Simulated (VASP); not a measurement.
Wanted: the native input for a VASP 6.6.1 run.

```
Task                            : G0W0 quasiparticle levels
Functional                      : r2SCAN
Potentials or basis             : VASP PAW PBE potentials, release 64 (Mg_GW, S_GW)
Cutoff                          : 500 eV
k mesh                          : 4 × 4 × 4
Occupations                     : gaussian, width 0.01 eV
Spin                            : no spin polarisation
Dipole correction               : no
GW scheme                       : G0W0
GW iterations                   : 1
Cutoff of the response function : 60
Frequency points                : 48
Empty bands                     : 30
Further INCAR settings          : ALGO = EVGW0; EDIFF = 1e-08; NBANDS = 34
```

Crystal: MgS.

```
Mg S
1.0
     0.00000    2.83088    2.83088
     2.83088    0.00000    2.83088
     2.83088    2.83088    0.00000
Mg S
1 1
Direct
  0.00000 0.00000 0.00000
  0.25000 0.25000 0.25000
```

These files were run (other wordings do the same):

POSCAR

```
MgS
1.0
    0.0000000000      2.8308768389      2.8308768389
    2.8308768389      0.0000000000      2.8308768389
    2.8308768389      2.8308768389      0.0000000000
Mg S
1 1
Direct
    0.0000000000      0.0000000000      0.0000000000
    0.2500000000      0.2500000000      0.2500000000
```

INCAR.step1

```
SYSTEM = MgS
ALGO     = Normal         ! electronic algorithm
EDIFF    = 1E-8           ! SCF threshold, eV
ENCUT    = 500            ! plane-wave cutoff, eV
ISMEAR   = 0              ! smearing method
LASPH    = .True.         ! aspherical terms in the spheres
LCHARG   = .False.        ! write CHGCAR
LMIXTAU  = .True.       
LREAL    = .False.        ! projectors in reciprocal space
LWAVE    = .True.         ! write WAVECAR
METAGGA  = R2SCAN         ! meta-GGA
NELM     = 100            ! most SCF steps
PREC     = Accurate       ! precision mode
SIGMA    = 0.01           ! smearing width, eV
```

INCAR.step2

```
SYSTEM = MgS
ALGO     = Exact          ! electronic algorithm
EDIFF    = 1E-8           ! SCF threshold, eV
ENCUT    = 500            ! plane-wave cutoff, eV
ISMEAR   = 0              ! smearing method
ISTART   = 1            
LASPH    = .True.         ! aspherical terms in the spheres
LCHARG   = .False.        ! write CHGCAR
LMIXTAU  = .True.       
LOPTICS  = .True.         ! frequency-dependent dielectric function
LREAL    = .False.        ! projectors in reciprocal space
LWAVE    = .True.         ! write WAVECAR
METAGGA  = R2SCAN         ! meta-GGA
NBANDS   = 34             ! bands
NELM     = 1              ! most SCF steps
PREC     = Accurate       ! precision mode
SIGMA    = 0.01           ! smearing width, eV
```

INCAR.step3

```
SYSTEM = MgS
ALGO     = EVGW0          ! electronic algorithm
EDIFF    = 1E-8           ! SCF threshold, eV
ENCUT    = 500            ! plane-wave cutoff, eV
ENCUTGW  = 60             ! cutoff of the response function
ISMEAR   = 0              ! smearing method
ISTART   = 1            
LASPH    = .True.         ! aspherical terms in the spheres
LCHARG   = .False.        ! write CHGCAR
LMIXTAU  = .True.       
LREAL    = .False.        ! projectors in reciprocal space
LWAVE    = .False.        ! write WAVECAR
METAGGA  = R2SCAN         ! meta-GGA
NBANDS   = 34             ! bands
NBANDSGW = 12           
NELMGW   = 1            
NOMEGA   = 48             ! frequency points
PREC     = Accurate       ! precision mode
PRECFOCK = Fast         
SIGMA    = 0.01           ! smearing width, eV
```

KPOINTS

```
k-points
0
Gamma
  4 4 4
  0 0 0
```

Potentials or basis: VASP PAW PBE potentials, release 64 (Mg_GW, S_GW).

Command:

```sh
$ cat potpaw_PBE.64/Mg_GW/POTCAR potpaw_PBE.64/S_GW/POTCAR > POTCAR
$ cp INCAR.step1 INCAR
$ mpirun -np 1 vasp_std > vasp.out
$ cp INCAR.step2 INCAR
$ mpirun -np 1 vasp_std > vasp.out
$ cp INCAR.step3 INCAR
$ mpirun -np 1 vasp_std > vasp.out
```

It gave:

| Item | Value |
| --- | --- |
| Band gap on the k mesh, mean-field level | 4.13 eV, direct |
| Quasiparticle gap | 5.19 eV |
| Least direct quasiparticle gap | 5.19 eV |

Caveat: the k points lie up to 0.48 Å⁻¹ apart; bands, screening cutoff and mesh are small and nothing is extrapolated, so the quasiparticle values aren't converged.

It took 100 s on 1 thread of AMD EPYC 9R45 96-Core Processor (Zen 5) (shared host), peak memory 0.4 GiB.
